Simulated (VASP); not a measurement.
# La4YO (F-43m) in VASP: further runs, part 2 of 2

VASP 6.6.1.

## (3) Single point, PBE

This run uses another cell than the first one, of 31.41 Å³/atom.

File INCAR:

```
PREC     = Accurate       # precision mode
ENCUT    = 600            # plane-wave cutoff, eV
EDIFF    = 1E-6           # SCF threshold, eV
ISMEAR   = 0              # smearing method
SIGMA    = 0.2            # smearing width, eV
LREAL    = F              # projectors in reciprocal space
LASPH    = T              # aspherical terms in the spheres
NELM     = 200            # most SCF steps
ALGO     = Normal         # electronic algorithm
ISIF     = 2              # what is computed and relaxed
LWAVE    = F              # write WAVECAR
LCHARG   = F              # write CHGCAR
GGA      = PE             # functional
NBANDS   = 40             # bands
GGA_COMPAT= F            
LMAXMIX  = 6              # l up to which the mixer works
```

File KPOINTS:

```
regular mesh
0
Gamma
  3 3 3
```

File POSCAR:

```
La4YO
1.0
    0.0000000000      4.5504510519      4.5504510519
    4.5504510519      0.0000000000      4.5504510519
    4.5504510519      4.5504510519      0.0000000000
La Y O
4 1 1
Direct
    0.3721816389      0.3721816389      0.8834550834
    0.8834550834      0.3721816389      0.3721816389
    0.3721816389      0.8834550834      0.3721816389
    0.3721816389      0.3721816389      0.3721816389
    0.0000000000      0.0000000000      0.0000000000
    0.7500000000      0.7500000000      0.7500000000
```

Potentials or basis: VASP PAW PBE potentials, release 64 (La, Y_sv, O).

Command:

```
cat potpaw_PBE.64/La/POTCAR potpaw_PBE.64/Y_sv/POTCAR potpaw_PBE.64/O/POTCAR > POTCAR
mpirun -np 1 vasp_std > vasp.out
```

OUTCAR:

```text
PREC = Accurate
   ENCUT = 600
   EDIFF = 1E-6
   ISMEAR = 0
   LREAL = F
   LASPH = T
   NELM = 200
   ISIF = 2
   GGA = PE

 ion  position               nearest neighbor table
   1  0.372  0.372  0.883-   2 3.15   3 3.15   4 3.15   3 3.29   2 3.29   4 3.29   5 3.77   5 3.77
                             5 3.77
   2  0.883  0.372  0.372-   1 3.15   3 3.15   4 3.15   3 3.29   1 3.29   4 3.29   5 3.77   5 3.77
                             5 3.77
   3  0.372  0.883  0.372-   1 3.15   2 3.15   4 3.15   2 3.29   1 3.29   4 3.29   5 3.77   5 3.77
                             5 3.77
   4  0.372  0.372  0.372-   1 3.15   2 3.15   3 3.15   2 3.29   3 3.29   1 3.29   5 3.77   5 3.77
                             5 3.77
   5  0.000  0.000  0.000-   2 3.77   3 3.77   1 3.77   2 3.77   1 3.77   3 3.77   4 3.77   4 3.77
                             4 3.77   1 3.77   3 3.77   2 3.77
   6  0.750  0.750  0.750-

  LATTYP: Found a face centered cubic cell.
 ALAT       =     9.1009021038

  Lattice vectors:

 A1 = (   0.0000000000,   4.5504510519,   4.5504510519)
 A2 = (   4.5504510519,   0.0000000000,   4.5504510519)
 A3 = (   4.5504510519,   4.5504510519,   0.0000000000)

Analysis of symmetry for initial positions (statically):
=====================================================================
 Subroutine PRICEL returns:
 Original cell was already a primitive cell.

 Routine SETGRP: Setting up the symmetry group for a
 face centered cubic supercell.

 Subroutine GETGRP returns: Found 24 space group operations
 (whereof 24 operations were pure point group operations)
 out of a pool of 48 trial point group operations.

The static configuration has the point symmetry T_d .

Analysis of symmetry for dynamics (positions and initial velocities):
=====================================================================
 Subroutine PRICEL returns:
 Original cell was already a primitive cell.

 Routine SETGRP: Setting up the symmetry group for a
 face centered cubic supercell.

[... 114 lines left out ...]
  Thomas-Fermi vector in A             =   2.260723
   LORBIT       =      0    0 simple, 1 ext, 2 COOP (PROOUT), +10 PAW based schemes
   GGA     = PE    functional components
   LHFCALC =     F    Hartree Fock is set to
   AEXX    =    0.0000 exact exchange contribution
   IVDW    =     0    specifies the selected vdW correction
   LEPSILON=     F    determine dielectric tensor
   LRPA    =     F    only Hartree local field effects (RPA)
 non-spin polarized calculation
 Gauss-broadening in eV      SIGMA  =   0.20
  energy-cutoff  :      600.00
  volume of cell :      188.45
 maximum number of plane-waves:      6302
 NGX is ok and might be reduce to    54

 number of electron      61.0000000 magnetization

 Free energy of the ion-electron system (eV)
  ---------------------------------------------------
  ext. energy  EPLUGINS =         0.00000000
  ---------------------------------------------------
  free energy    TOTEN  =       -27.75710725 eV

  energy without entropy =      -27.57096277  energy(sigma->0) =      -27.66403501

 E-fermi :   6.5406     XC(G=0):  -9.4430

 val. band max:        6.5304519407   @ k =   0.3333   0.3333   0.0000
 cond. band min:       6.5625646677   @ k =   0.3333   0.0000   0.0000
 fundamental gap:      0.0321127270
 Fermi energy:         6.5406327868

 k-point     1 :       0.0000    0.0000    0.0000
  band No.  band energies     occupation
      1     -36.5421      2.00000
      2     -26.4913      2.00000
      3     -25.8247      2.00000
      4     -25.8247      2.00000
      5     -25.8247      2.00000
      6     -16.5146      2.00000
[... 161 lines left out ...]
     39       7.9799      0.00000
     40       8.0543      0.00000

------------------------ aborting loop because EDIFF is reached ----------------------------------------

  FORCE on cell =-STRESS in cart. coord.  units (eV):
  Direction    XX          YY          ZZ          XY          YZ          ZX
  --------------------------------------------------------------------------------------
  -------------------------------------------------------------------------------------
  Total        0.5152361      0.5152361      0.5152361      0.0000000      0.0000000     -0.0000000
  in kB        4.3804988      4.3804988      4.3804988      0.0000000      0.0000000     -0.0000000
  external PRESSURE =       4.3804988 kB  Pullay stress =       0.0000000 kB

 VOLUME and BASIS-vectors are now :
 -----------------------------------------------------------------------------
  energy-cutoff  :      600.00
  volume of cell :      188.45
      direct lattice vectors                 reciprocal lattice vectors
     0.000000000  4.550451052  4.550451052    -0.109879217  0.109879217  0.109879217
     4.550451052  0.000000000  4.550451052     0.109879217 -0.109879217  0.109879217
     4.550451052  4.550451052  0.000000000     0.109879217  0.109879217 -0.109879217

 POSITION                                       TOTAL-FORCE (eV/Angst)
 -----------------------------------------------------------------------------------
      5.71371      5.71371      3.38719         0.023003      0.023003     -0.023003
      3.38719      5.71371      5.71371        -0.023003      0.023003      0.023003
      5.71371      3.38719      5.71371         0.023003     -0.023003      0.023003
      3.38719      3.38719      3.38719        -0.023003     -0.023003     -0.023003
      0.00000      0.00000      0.00000         0.000000      0.000000      0.000000
      6.82568      6.82568      6.82568         0.000000      0.000000      0.000000
 -----------------------------------------------------------------------------------
    total drift:                               -0.000001     -0.000001     -0.000001

  FREE ENERGIE OF THE ION-ELECTRON SYSTEM (eV)
  ---------------------------------------------------
  free  energy   TOTEN  =       -27.7571072516 eV

  energy  without entropy=      -27.5709627739  energy(sigma->0) =      -27.66403501
```

It took 2 min on 1 thread of Intel Xeon (Emerald Rapids), shared host; peak memory 0.43 GiB.

Results:

| Item | Value |
| --- | --- |
| Free energy | -27.7571 eV |
| Pressure | 0.4 GPa |
| Largest force | 0.040 eV/Å |
| Band gap on the k mesh | zero (an odd number of electrons rules out a gap without spin polarisation) |

Forces in eV/Å, atoms in the order of the input:
```
La   0.023  0.023 -0.023
La  -0.023  0.023  0.023
La   0.023 -0.023  0.023
La  -0.023 -0.023 -0.023
Y    0.000  0.000  0.000
O    0.000  0.000  0.000
```

Levels at points of the mesh, in eV from the Fermi level:
```
           k point  band 29  band 30  band 31  band 32  band 33  band 34
(0.00, 0.00, 0.00)    -1.26    -0.26    -0.26     0.12     0.12     0.12
```

Caveat: the k points lie up to 0.40 Å⁻¹ apart, too coarse for converged energies and pressures of a metal; spin-orbit coupling is left out, which moves the levels of the heavy elements.

The gap in the log of VASP goes by the Fermi energy; the results here count the filled bands.